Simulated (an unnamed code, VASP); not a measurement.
InP: VASP beside the unnamed code

```
In P
1.0
     0.00000    2.94065    2.85500
     2.94065    0.00000    2.85500
     2.94065    2.94065    0.00000
In P
1 1
Cartesian
  0.0000 0.0000 0.0000
  2.9407 2.9407 2.8550
```

Change from the starting cell: equal xx and yy strain of +3 %.

Alike in both runs: task single point; functional PBE; k mesh 11 × 11 × 11; occupations fermi-dirac, width 0.03 eV; no spin polarisation.

|  | VASP | unnamed code |
| --- | --- | --- |
| version | VASP 6.6.1 | unnamed code |
| potentials or method | VASP PAW PBE potentials, release 64 (In_d, P), cutoff 520 eV | all-electron LAPW, scalar-relativistic |

```csv
,VASP,unnamed code,unnamed code less VASP
pressure (GPa),-7.6,-7.5,+0.04
"traceless stress, the component that is largest in VASP (GPa)",1.12,1.13,+0.004
```

The unnamed code ran all-electron here, and VASP with PAW potentials.

Time and hardware:

- unnamed code: 14 s of wall time on 1 thread of an Intel Xeon 6975P-C (Granite Rapids), started by `dft run input.yaml --threads 1 --pin off --max-ram 3072MiB --backend cpu --events-out ev --progress --plain --runs-dir out`.

Each time is that of a single run on a host shared with other jobs, which can slow it. A run may also have computed things that aren't shown. The unnamed code was a development build.
